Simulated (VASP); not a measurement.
Sb3S5:

```
CELL_PARAMETERS angstrom
0.00000 4.83064 4.83064
4.83064 0.00000 4.83064
4.83064 4.83064 0.00000
ATOMIC_POSITIONS crystal
Sb 0.50000 0.50000 0.50000
Sb 0.00000 0.00000 0.00000
Sb 0.25000 0.25000 0.25000
S 0.88176 0.88176 0.88176
S 0.88176 0.88176 0.35473
S 0.88176 0.35473 0.88176
S 0.35473 0.88176 0.88176
S 0.75000 0.75000 0.75000
```

The cell was generated, and may not be a known phase.

- Program: VASP 6.6.1
- Task: relaxation of cell and atoms
- Functional: PBE
- Potentials or basis: VASP PAW PBE potentials, release 64 (Sb, S)
- Cutoff: 500 eV
- k mesh: 3 × 3 × 3
- Occupations: gaussian, width 0.2 eV
- Spin: no spin polarisation

At the start: pressure 25.4 GPa; volume 28.18 Å³/atom.

Q: How do energy, volume and symmetry change on relaxing?

A: Over 8 steps the energy falls by 1013.3 meV/atom and the volume is 36.94 Å³/atom (+31.1 %); space group F-43m (No. 216, to 0.1 Å) before and after.

Step by step:
```tsv
step	energy change (eV)	largest force (eV/Å)	pressure (GPa)	volume (Å³)
1	0.0000	12.2940	25.44	225.45
2	-4.8318	2.2313	-1.05	405.21
3	-5.6202	2.0018	-1.53	380.24
4	-6.3192	1.8551	-1.76	358.85
5	-8.0522	0.4985	0.77	287.00
6	-8.0531	0.3696	1.05	284.41
7	-8.1016	0.1236	0.25	292.15
8	-8.1060	0.0323	-0.05	295.49
```

Final structure:
```
CELL_PARAMETERS angstrom
0.00000 5.28652 5.28652
5.28652 0.00000 5.28652
5.28652 5.28652 0.00000
ATOMIC_POSITIONS crystal
Sb 0.50000 0.50000 0.50000
Sb 0.00000 0.00000 0.00000
Sb 0.25000 0.25000 0.25000
S 0.86659 0.86659 0.86659
S 0.86659 0.86659 0.40022
S 0.86659 0.40022 0.86659
S 0.40022 0.86659 0.86659
S 0.75000 0.75000 0.75000
```

Caveat: the k points lie up to 0.34 Å⁻¹ apart in the final cell, too coarse for converged energies and pressures of a metal; the volume moved by over 15 % at a fixed basis, so the end points are rough; an odd number of electrons without spin polarisation forces a metal; a magnetic or distorted state may lie lower; the relaxation stopped at a loose force limit of 0.08 eV/Å, so its end isn't a converged minimum.

The PBE cell relaxation behind this (8 atoms in its input) took 6.1 min (wall time) on one MPI rank of Intel Xeon 8481C. Command: `mpirun -np 1 vasp_std > vasp.out`. The host was shared, so the time is rough.
